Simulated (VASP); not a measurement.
Write the native input for VASP 6.6.1 that does the following.

- Task: single point
- Functional: PBE
- Potentials or basis: VASP PAW PBE potentials, release 64 (Ga_d, P, In_d)
- Cutoff: 500 eV
- k mesh: 4 × 4 × 4
- Occupations: gaussian, width 0.01 eV
- Spin: no spin polarisation
- Dipole correction: no
- Further INCAR settings: ALGO = Normal; EDIFF = 1e-06; NBANDS = 26

The structure of InGaP2 lies in POSCAR:

```
InGaP2
1.0
    4.0043302172      0.0000000000      0.0000000000
    0.0000000000      4.0043302172      0.0000000000
    0.0000000000      0.0000000000      5.7125965217
Ga P In
1 2 1
Direct
    0.0000000000      0.0000000000      0.0000000000
    0.0000000000      0.5000000000      0.2286480192
    0.5000000000      0.0000000000      0.7713519808
    0.5000000000      0.5000000000      0.5000000000
```

These files were run (other wordings do the same):

INCAR

```
PREC = Accurate
ENCUT = 500
EDIFF = 1E-6
ISMEAR = 0
SIGMA = 0.01
LREAL = False
LASPH = True
NELM = 120
ALGO = Normal
ISIF = 2
LWAVE = False
LCHARG = False
GGA = PE
NBANDS = 26
GGA_COMPAT = False
```

KPOINTS

```
Automatic mesh
0
Gamma
  4 4 4
```

Potentials or basis: VASP PAW PBE potentials, release 64 (Ga_d, P, In_d).

Run with:

```console
$ cat potpaw_PBE.64/Ga_d/POTCAR potpaw_PBE.64/P/POTCAR potpaw_PBE.64/In_d/POTCAR > POTCAR
$ mpirun -np 1 vasp_std > vasp.out
```

Results of the run:

| Quantity | Value |
| --- | --- |
| Pressure | 2.0 GPa |
| Largest force | 0.005 eV/Å |
| Band gap on the k mesh | 0.91 eV |

Caveat: spin-orbit coupling is left out, which moves the levels of the heavy elements.

Wall time 23 s on 1 thread of Intel Xeon 8481C, on a shared host, peak memory 0.2 GiB.
